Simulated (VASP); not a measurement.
A run of VASP 6.6.1 is set up as follows.

File INCAR:

```
PREC = Accurate
ENCUT = 400
EDIFF = 1E-6
ISMEAR = 0
SIGMA = 0.04
LREAL = F
LASPH = T
NELM = 120
ALGO = Normal
ISIF = 2
LWAVE = F
LCHARG = T
LDIPOL = T
IDIPOL = 3
DIPOL = 0.5 0.5 0.649
GGA = CA
LELF = T
LVHAR = T
LVACPOTAV = T
NBANDS = 20
GGA_COMPAT = F
NELMDL = -8
```

File KPOINTS:

```
regular mesh
0
Gamma
  12 12 1
```

POSCAR

```
WSe2
1.0
    3.2472578898      0.0000000000      0.0000000000
   -1.6236289449      2.8122078252      0.0000000000
    0.0000000000      0.0000000000     25.1132430564
Se W
2 1
Direct
    0.3333333333      0.6666666667      0.5821094601
    0.3333333333      0.6666666667      0.7159383469
    1.0000000000      0.0000000000      0.6497708536
```

Potentials or basis: VASP PAW LDA potentials, release 64 (Se, W_sv).

Run with:

```console
$ cat potpaw_LDA.64/Se/POTCAR potpaw_LDA.64/W_sv/POTCAR > POTCAR
$ mpirun -np 1 vasp_std > vasp.out
```

Question: Estimate the band gap on the k mesh.

Answer: 1.64 eV (least direct gap 1.78 eV).

Question: Predict the largest force.

Answer: 0.558 eV/Å.

Forces in eV/Å, atoms in the order of the input:
```
Se   0.000  0.000  0.451
Se   0.000  0.000  0.107
W    0.000  0.000 -0.558
```

Caveat: spin-orbit coupling is left out, which moves the levels of the heavy elements.

Time and hardware: the LDA single point behind this (3 atoms in its input) needed 99 s on one MPI rank of Intel Xeon 8481C. The host was shared, so the time is rough.
